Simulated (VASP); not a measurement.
Set up this calculation in VASP 6.6.1, as the native input.

```
Task                   : single point
Functional             : PBE
Potentials or basis    : VASP PAW PBE potentials, release 64 (Mg, S, O)
Cutoff                 : 520 eV
k mesh                 : 4 × 4 × 1
Occupations            : gaussian, width 0.1 eV
Spin                   : no spin polarisation
Dipole correction      : no
Further INCAR settings : ALGO = Normal; EDIFF = 1e-07; NBANDS = 36
```

The structure of Mg3S2O lies in POSCAR:

```
Mg3S2O
1.0
    3.3667005745      0.0000000000      0.0000000000
    0.0000000000      3.3667005745      0.0000000000
    0.0000000000      0.0000000000     20.1689841822
Mg S O
6 4 2
Direct
    0.5000000000      0.0000000000      0.3056929944
    0.5000000000      0.0000000000      0.8056929944
    1.0000000000      0.5000000000      0.1943070056
    0.0000000000      0.5000000000      0.6943070056
    0.5000000000      0.5000000000      0.0000000000
    0.5000000000      0.5000000000      0.5000000000
    0.5000000000      0.0000000000      0.1748365694
    0.5000000000      0.0000000000      0.6748365694
    1.0000000000      0.5000000000      0.3251634306
    1.0000000000      0.5000000000      0.8251634306
    0.0000000000      0.0000000000      0.0000000000
    0.0000000000      0.0000000000      0.5000000000
```

The input as run:

INCAR

```
SYSTEM = Mg3S2O
PREC = Accurate
ENCUT = 520
EDIFF = 1E-7
ISMEAR = 0
SIGMA = 0.1
LREAL = .False.
LASPH = .True.
NELM = 100
ALGO = Normal
ISIF = 2
LWAVE = .False.
LCHARG = .False.
GGA = PE
NBANDS = 36
```

KPOINTS

```
regular mesh
0
Gamma
  4 4 1
  0 0 0
```

Potentials or basis: VASP PAW PBE potentials, release 64 (Mg, S, O).

Run with:

```bash
$ cat potpaw_PBE.64/Mg/POTCAR potpaw_PBE.64/S/POTCAR potpaw_PBE.64/O/POTCAR > POTCAR
$ mpirun -np 1 vasp_std > vasp.out
```

It gave:

```yaml
Pressure: -0.1 GPa
Largest_force: 0.022 eV/Å
Band_gap_on_the_k_mesh: 1.30 eV
```

Caveat: the k points lie up to 0.47 Å⁻¹ apart.

It took 47 s on 1 thread of Intel(R) Xeon(R) 6975P-C (Granite Rapids) (shared host), peak memory 0.35 GiB.
